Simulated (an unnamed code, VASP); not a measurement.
Hf: VASP beside the unnamed code

```xyz
2
Lattice="3.1184 0.0000 0.0000 -1.5592 2.7006 0.0000 0.0000 0.0000 4.9475" Properties=species:S:1:pos:R:3 pbc="T T T"
Hf    0.0000    1.8004    1.2369
Hf    1.5592    0.9002    3.7107
```

Alike in both runs: task single point; functional LDA; k mesh 12 × 12 × 7; occupations methfessel-paxton of order 1, width 0.6 eV; no spin polarisation.

|  | VASP | unnamed code |
| --- | --- | --- |
| version | VASP 6.6.1 | unnamed code |
| potentials or method | VASP PAW LDA potentials, release 64 (Hf_pv), cutoff 520 eV | plane waves (420 eV) with PAW, scalar-relativistic |
| valence electrons in the cell | 20 | 52 |

```tsv
	VASP	unnamed code	unnamed code less VASP
pressure (GPa)	-0.2	-0.3	-0.08
```

LDA's correlation is that of Perdew and Zunger in VASP and of Perdew and Wang (1992) in the unnamed code. VASP's potentials hold 20 valence electrons a cell and the unnamed code's 52, so a difference there can come from the potentials and not from the codes.

Neither program's run includes spin-orbit coupling.

Time and hardware:

|  | VASP | unnamed code |
| --- | --- | --- |
| wall time | not given | 1.8 s |
| run on | 1 core | 2 threads |
| processor | Intel Xeon 6975P-C (Granite Rapids) | Arm Neoverse V2 |
| launch command | `mpirun -np 1 vasp_std > vasp.out` | `dft run input.yaml --threads 2 --pin off --max-ram 5120MiB --backend cpu --events-out ev --progress --plain --runs-dir out` |

Each run was timed once on a shared host, so it is rough. A time includes anything else that the run computed. The unnamed code was a development build.
